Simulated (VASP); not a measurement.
# Mg2Si: single point with HSE06

Crystal: Mg2Si.

```
Mg Si
1.0
     0.00000    3.16897    3.16897
     3.16897    0.00000    3.16897
     3.16897    3.16897    0.00000
Mg Si
2 1
Direct
  0.25000 0.25000 0.25000
  0.75000 0.75000 0.75000
  0.00000 0.00000 0.00000
```

- Program: VASP 6.6.1
- Task: single point
- Functional: HSE06
- Potentials or basis: VASP PAW PBE potentials, release 64 (Mg, Si)
- Cutoff: 520 eV
- k mesh: 4 × 4 × 4
- Occupations: gaussian, width 0.01 eV
- Spin: no spin polarisation

```
Pressure               : -0.2 GPa
Band gap on the k mesh : 0.57 eV (least direct gap 2.56 eV)
```

Levels at points of the mesh, in eV from the valence-band top:
```tsv
k point	band 1	band 2	band 3	band 4	band 5	band 6	band 7	band 8
(0.00, 0.00, 0.00)	-10.26	0.00	0.00	0.00	2.56	3.13	3.13	3.13
(0.50, 0.00, 0.00)	-8.63	-5.32	-0.78	-0.78	1.84	3.10	3.10	5.70
(0.50, 0.50, 0.00)	-7.99	-4.94	-2.18	-2.18	0.57	0.86	8.92	8.92
```

It took 4.9 min on 1 thread of Intel Xeon 8259CL (shared host), peak memory 0.31 GiB.

Caveat: the k points lie up to 0.43 Å⁻¹ apart; the PAW data sets were made with another functional, which shifts forces and pressure a little. A k mesh can miss the band edges.
